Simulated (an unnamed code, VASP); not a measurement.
# Two plane-wave programs on BiS

INCAR

```
SYSTEM = BiS
PREC     = Accurate       ! precision mode
ENCUT    = 500            ! plane-wave cutoff, eV
EDIFF    = 1E-6           ! SCF threshold, eV
ISMEAR   = 0              ! smearing method
SIGMA    = 0.05           ! smearing width, eV
LREAL    = .FALSE.        ! projectors in reciprocal space
LASPH    = .TRUE.         ! aspherical terms in the spheres
NELM     = 120            ! most SCF steps
ALGO     = Normal         ! electronic algorithm
ISIF     = 2              ! what is computed and relaxed
LWAVE    = .FALSE.        ! write WAVECAR
LCHARG   = .FALSE.        ! write CHGCAR
GGA      = PE             ! functional
NBANDS   = 29             ! bands
GGA_COMPAT= .FALSE.
```

Contents of KPOINTS:

```
Automatic mesh
0
G
  10 10 6
  0 0 0
```

File POSCAR:

```
BiS
1.0
    4.2531522690      0.0000000000      0.0000000000
   -2.1265761345      3.6833379111      0.0184166896
    0.0000000000      0.0346884757      6.9376951447
Bi S
2 2
Direct
    0.0000000000      0.0000000000      0.0000000000
    0.0000000000      0.0000000000      0.5000000000
    0.3333333333      0.6666666667      0.2500000000
    0.6666666667      0.3333333333      0.7500000000
```

Input for the unnamed code:

```yaml
crystal:
  lattice:
    - [4.253152269, 0.0, 0.0]
    - [-2.1265761345, 3.6833379111, 0.0184166896]
    - [0.0, 0.0346884757, 6.9376951447]
  atoms:
    - { symbol: Bi, position: [0.0, 0.0, 0.0] }
    - { symbol: Bi, position: [0.0, 0.0, 0.5] }
    - { symbol: S, position: [0.3333333333, 0.6666666667, 0.25] }
    - { symbol: S, position: [0.6666666667, 0.3333333333, 0.75] }
basis:
  ecutwfc: 420
  ecutrho_ratio: 4
kpoints:
  mp_grid: { grid: [10, 10, 6] }
hamiltonian:
  xc: pbe
scf:
  occupations: { method: gaussian, width: 0.05 }
output:
  forces: true
  stress: true
  eigenvalues: true
```

Change from the starting cell: strain e4 = +0.01, atoms carried along.

Alike in both runs: task single point; functional PBE; k mesh 10 × 10 × 6; occupations gaussian, width 0.05 eV; no spin polarisation.

```csv
,VASP,unnamed code
version,VASP 6.6.1,unnamed code
potentials or method,"VASP PAW PBE potentials, release 64 (Bi_d, S)","scalar-relativistic, plane waves, PAW"
plane-wave cutoff (eV),500,420
valence electrons in the cell,42,42
```

```csv
,VASP,unnamed code,unnamed code less VASP
gap on the k mesh at the Fermi level (eV),none,none,-
pressure (GPa),-0.1,0.0,+0.06
```

A gap of «none» marks a metal or a gap that the smearing closes.

Neither program's run includes spin-orbit coupling.

Time and hardware:

- unnamed code: 9.5 s of wall time on 2 threads of an Arm Neoverse V2, started by `dft run input.yaml --threads 2 --pin off --max-ram 2662MiB --backend cpu --events-out ev --progress --plain --runs-dir out`.

Each run was timed once on a shared host, so it is rough. A run may also have computed things that aren't shown. The unnamed code was a development build.
